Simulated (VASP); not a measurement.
# HCl in VASP: a series of runs, part 2 of 2

VASP 6.6.1. Earlier steps stand in the parts before.

## 3. Single point, PBE

Contents of INCAR:

```
SYSTEM = HCl
PREC = Accurate ; ENCUT = 400
EDIFF = 1E-6 ; ISMEAR = -1
SIGMA = 0.02 ; LREAL = .FALSE.
LASPH = .TRUE. ; NELM = 120
ALGO = Normal ; ISIF = 2
LWAVE = .FALSE. ; LCHARG = .TRUE.
GGA = PE ; LELF = .TRUE.
LVHAR = .TRUE. ; NBANDS = 66
GGA_COMPAT = .FALSE.
```

Contents of KPOINTS:

```
regular mesh
0
G
  1 1 1
  0 0 0
```

Contents of POSCAR:

```
HCl
1.0
    9.2661270000      0.0000000000      0.0000000000
    0.0000000000      9.2661270000      0.0000000000
    0.0000000000      0.0000000000      9.2661270000
Cl H
12 12
Direct
   -0.0669211635      0.7074260907      0.1049413633
    0.1457135219      0.6389185039      0.7863587451
    0.4653400498      0.6088951727      0.0643526686
    0.4777616365      0.9384287524      0.5618960327
    0.1150102950      0.3289184359      0.0851272597
    0.5321856694      0.1352021184      1.0802895320
    0.8717342208      0.9564190087      0.4623938351
    0.6892092025      0.6090786366      0.5429237048
    0.2424313848      0.8866487584      0.0944407518
    0.2665514945      0.6221261591      0.3910263695
    0.8753603312      1.0310132810      0.8514668534
    1.0040764604      0.3663558680      0.5761414667
    0.0119467389      0.6702476666     -0.0022771110
    0.0919909688      0.5276854073      0.7165021589
    0.4371189819      0.4771249088      0.0051369898
    0.4219670203      0.8181735476      0.5281602551
    0.0939119440      0.2069473039      0.0253288132
    0.6034883830      0.0885591143      0.9675995160
    0.9961119678      0.9071211737      0.4045379477
    0.7741314143      0.7219089486      0.5261961119
    0.3502650028      0.9894317227      0.0977215184
    0.2943085067      0.6173560971      0.2626232082
    0.9122689555      0.9187333608      0.9251869740
    0.9029878395      0.4527565832      0.5544387639
```

Potentials or basis: VASP PAW PBE potentials, release 64 (Cl, H).

On the command line:

```bash
cat potpaw_PBE.64/Cl/POTCAR potpaw_PBE.64/H/POTCAR > POTCAR
mpirun -np 1 vasp_gam > vasp.out
```

OUTCAR:

```text
SYSTEM = HCl
   PREC = Accurate
   ENCUT = 400
   EDIFF = 1E-6
   ISMEAR = -1
   LREAL = .FALSE.
   LASPH = .TRUE.
   NELM = 120
   ISIF = 2
   GGA = PE

 ion  position               nearest neighbor table
   1  0.933  0.707  0.105-  13 1.28
   2  0.146  0.639  0.786-  14 1.31
   3  0.465  0.609  0.064-  15 1.36
   4  0.478  0.938  0.562-  16 1.27
   5  0.115  0.329  0.085-  17 1.27
   6  0.532  0.135  0.080-  18 1.31
[... 16 lines left out ...]
  23  0.912  0.919  0.925-  11 1.29
  24  0.903  0.453  0.554-  12 1.25

  LATTYP: Found a simple cubic cell.
 ALAT       =     9.2661270000

  Lattice vectors:

 A1 = (   9.2661270000,   0.0000000000,   0.0000000000)
 A2 = (   0.0000000000,   9.2661270000,   0.0000000000)
 A3 = (   0.0000000000,   0.0000000000,   9.2661270000)

Analysis of symmetry for initial positions (statically):
=====================================================================
 Subroutine PRICEL returns:
 Original cell was already a primitive cell.

 Routine SETGRP: Setting up the symmetry group for a
 simple cubic supercell.

 Subroutine GETGRP returns: Found  1 space group operations
 (whereof  1 operations were pure point group operations)
 out of a pool of 48 trial point group operations.

The static configuration has the point symmetry C_1 .

Analysis of symmetry for dynamics (positions and initial velocities):
=====================================================================
 Subroutine PRICEL returns:
 Original cell was already a primitive cell.

 Routine SETGRP: Setting up the symmetry group for a
 simple cubic supercell.

 Subroutine GETGRP returns: Found  1 space group operations
 (whereof  1 operations were pure point group operations)
 out of a pool of 48 trial point group operations.

[... 139 lines left out ...]
     AMIX     =   0.40;   BMIX     =  1.00
     AMIX_MAG =   1.60;   BMIX_MAG =  1.00
  volume/ion in A,a.u.               =      33.15       223.71
  Fermi-wavevector in a.u.,A,eV,Ry     =   0.808972  1.528736  8.904145  0.654436
  Thomas-Fermi vector in A             =   1.917877
   LORBIT       =      0    0 simple, 1 ext, 2 COOP (PROOUT), +10 PAW based schemes
   GGA     = PE    functional components
   LHFCALC =     F    Hartree Fock is set to
   AEXX    =    0.0000 exact exchange contribution
   IVDW    =     0    specifies the selected vdW correction
   LEPSILON=     F    determine dielectric tensor
   LRPA    =     F    only Hartree local field effects (RPA)
 non-spin polarized calculation
  energy-cutoff  :      400.00
  volume of cell :      795.60
 maximum number of plane-waves:      7206
   NGX = 31   NGY = 31   NGZ = 31

 number of electron      96.0000005 magnetization

 Free energy of the ion-electron system (eV)
  ---------------------------------------------------
  ext. energy  EPLUGINS =         0.00000000
  ---------------------------------------------------
  free energy    TOTEN  =       -73.83433391 eV

  energy without entropy =      -73.83433391  energy(sigma->0) =      -73.83433391

 E-fermi :  -3.9773     XC(G=0):  -5.1839

 val. band max:       -4.4734616545   @ k =   0.0000   0.0000   0.0000
 cond. band min:       0.7808550496   @ k =   0.0000   0.0000   0.0000
 fundamental gap:      5.2543167041
 Fermi energy:        -3.9773104388

 k-point     1 :       0.0000    0.0000    0.0000
  band No.  band energies     occupation
      1     -18.7994      2.00000
      2     -18.7617      2.00000
      3     -18.4490      2.00000
      4     -18.4079      2.00000
      5     -18.3048      2.00000
      6     -18.2746      2.00000
[... 52 lines left out ...]
     59       2.9254      0.00000
     60       3.4548      0.00000
 [bands above 60 left out]

------------------------ aborting loop because EDIFF is reached ----------------------------------------

  FORCE on cell =-STRESS in cart. coord.  units (eV):
  Direction    XX          YY          ZZ          XY          YZ          ZX
  --------------------------------------------------------------------------------------
  -------------------------------------------------------------------------------------
  Total       -1.1548627     -0.7523114      2.8077660     -1.7801017     -0.7689856      0.0577596
  in kB       -2.3256597     -1.5150029      5.6542727     -3.5847647     -1.5485815      0.1163162
  external PRESSURE =       0.6045367 kB  Pullay stress =       0.0000000 kB

 VOLUME and BASIS-vectors are now :
 -----------------------------------------------------------------------------
  energy-cutoff  :      400.00
  volume of cell :      795.60
      direct lattice vectors                 reciprocal lattice vectors
     9.266127000  0.000000000  0.000000000     0.107919954  0.000000000  0.000000000
     0.000000000  9.266127000  0.000000000     0.000000000  0.107919954  0.000000000
     0.000000000  0.000000000  9.266127000     0.000000000  0.000000000  0.107919954

 POSITION                                       TOTAL-FORCE (eV/Angst)
 -----------------------------------------------------------------------------------
      8.64603      6.55510      0.97240        -0.514465      0.191993      0.423164
      1.35020      5.92030      7.28650         0.076724      0.071177     -0.002293
      4.31190      5.64210      0.59630        -0.208407     -1.821075     -0.852982
      4.42700      8.69560      5.20660         0.250879      0.776363      0.225634
      1.06570      3.04780      0.78880         0.097890      0.387714      0.222582
      4.93130      1.25280      0.74397         0.233468      0.004163     -0.292592
[... 16 lines left out ...]
      8.45320      8.51310      8.57290        -0.032707     -0.156960      0.189476
      8.36720      4.19530      5.13750        -1.351971      1.040888     -0.297594
 -----------------------------------------------------------------------------------
    total drift:                               -0.000528     -0.001437     -0.000740

  FREE ENERGIE OF THE ION-ELECTRON SYSTEM (eV)
  ---------------------------------------------------
  free  energy   TOTEN  =       -73.8343339064 eV

  energy  without entropy=      -73.8343339064  energy(sigma->0) =      -73.83433391
```

It took 76 s on 1 thread of Intel Xeon (Emerald Rapids), shared host; peak memory 0.47 GiB.

What came out:

```yaml
Free_energy: -73.8343 eV
Pressure: 0.1 GPa
Largest_force: 2.908 eV/Å
```

Forces in eV/Å, atoms in the order of the input:
```
Cl  -0.514  0.192  0.423
Cl   0.077  0.071 -0.002
Cl  -0.208 -1.821 -0.853
Cl   0.251  0.776  0.226
Cl   0.098  0.388  0.223
Cl   0.233  0.004 -0.293
Cl   1.313 -0.648 -0.668
Cl   0.436  0.201 -0.044
Cl   0.987  1.461  0.098
Cl  -0.689  0.054  2.824
Cl  -0.045  0.187 -0.031
Cl   1.190 -1.127  0.269
H    0.363 -0.273 -0.527
H   -0.003  0.018  0.038
H    0.369  1.585  0.755
H   -0.312 -0.686 -0.244
H   -0.103 -0.462 -0.227
H   -0.140  0.056  0.328
H   -1.249  0.523  0.564
H   -0.330 -0.211  0.017
H   -1.038 -1.133 -0.132
H    0.701 -0.037 -2.635
H   -0.033 -0.157  0.189
H   -1.352  1.041 -0.298
```

Levels at points of the mesh, in eV from the Fermi level:
```csv
k point,band 46,band 47,band 48,band 49,band 50,band 51
"(0.00, 0.00, 0.00)",-0.70,-0.68,-0.50,4.76,5.57,5.85
```

Caveat: the k points lie up to 0.68 Å⁻¹ apart.

## 4. Single point, PBE

INCAR is that of step 3.

KPOINTS is that of step 3.

Contents of POSCAR:

```
HCl
1.0
    9.2661270000      0.0000000000      0.0000000000
    0.0000000000      9.2661270000      0.0000000000
    0.0000000000      0.0000000000      9.2661270000
Cl H
12 12
Direct
   -0.0834652925      0.7066058991      0.0762994075
    0.1581674846      0.6423179825      0.7800454278
    0.4416408279      0.6244572301      0.0311456987
    0.4452561464      0.9480336283      0.5795733212
    0.1244424990      0.3213856231      0.1162621665
    0.5145191729      0.1562680935      1.0787570686
    0.9289749644      0.9413533831      0.4679732967
    0.6920906653      0.6035099670      0.5407437217
    0.2211279858      0.8952283948      0.0795909661
    0.1997598349      0.6284071004      0.3711475140
    0.8734177721      1.0290275538      0.8564527553
    0.9963925597      0.3710395940      0.5705835890
   -0.0056873816      0.6196547921      0.0051909498
    0.1255324905      0.5701734932      0.6719204259
    0.3840979084      0.5012234346      0.0264619727
    0.3831482128      0.8268934799      0.5336210048
    0.0922391847      0.2053392966      0.0480999235
    0.6095750684      0.1105208249      0.9789311111
    0.9977199751      0.8837672957      0.3604742305
    0.7712175756      0.7073829228      0.4945971494
    0.3341417617      0.9482926362      0.0192205438
    0.3129678667      0.6648192929      0.2937796989
    0.8916346603      0.9250143021      0.9487027320
    0.8881380538      0.4563719017      0.5710368528
```

On the command line:

```bash
cat potpaw_PBE.64/Cl/POTCAR potpaw_PBE.64/H/POTCAR > POTCAR
mpirun -np 1 vasp_gam > vasp.out
```

Run time: 67 s. Hardware: 1 thread of Intel Xeon 8481C, shared host; peak memory 0.5 GiB.

It converged, with:

| Property | Result |
| --- | --- |
| Free energy | -73.8459 eV |
| Pressure | 0.2 GPa |
| Largest force | 1.852 eV/Å |

Forces in eV/Å, atoms in the order of the input:
```
Cl  -0.817  0.464  0.652
Cl   0.533  1.098  1.392
Cl   0.653  0.559  0.143
Cl  -0.460 -0.901 -0.369
Cl   0.038  0.227  0.154
Cl   0.890 -0.460 -0.989
Cl   0.030 -0.202 -0.221
Cl  -0.227 -0.298  0.103
Cl  -0.314  0.189  0.042
Cl   0.607  0.158 -0.262
Cl  -0.109  0.165  0.080
Cl   0.568 -0.558 -0.021
H    0.546 -0.490 -0.563
H   -0.503 -1.092 -1.346
H   -0.374 -0.866 -0.062
H    0.415  0.914  0.411
H   -0.043 -0.216 -0.174
H   -0.726  0.446  0.896
H   -0.039  0.084  0.171
H    0.223  0.415 -0.079
H    0.200  0.212  0.003
H   -0.474 -0.148  0.164
H    0.040 -0.121 -0.088
H   -0.656  0.420 -0.036
```

Stress tensor (GPa, compression positive):
```
 0.18 -0.06  0.22
-0.06  0.42  0.10
 0.22  0.10  0.15
```

Levels at points of the mesh, in eV from the Fermi level:
```
           k point  band 46  band 47  band 48  band 49  band 50  band 51
(0.00, 0.00, 0.00)    -0.72    -0.69    -0.52     4.81     5.86     5.97
```

Caveat: the k points lie up to 0.68 Å⁻¹ apart.

## 5. Overview

| cell | pressure (GPa) | largest force (eV/Å) |
| --- | --- | --- |
| as given, atomic positions A | 0.1 | 1.62 |
| as given, atomic positions B | 0.1 | 2.91 |
| as given, atomic positions C | 0.2 | 1.85 |

Alike in all rows: task single point; level PBE; potentials or basis VASP PAW PBE potentials, release 64 (Cl, H); no spin polarisation; k mesh 1 × 1 × 1; cutoff (eV) 400; smearing fermi-dirac 0.02 eV.

Caveats: all runs use coarse meshes.

Absolute energies hang on the potentials; compare differences alone.
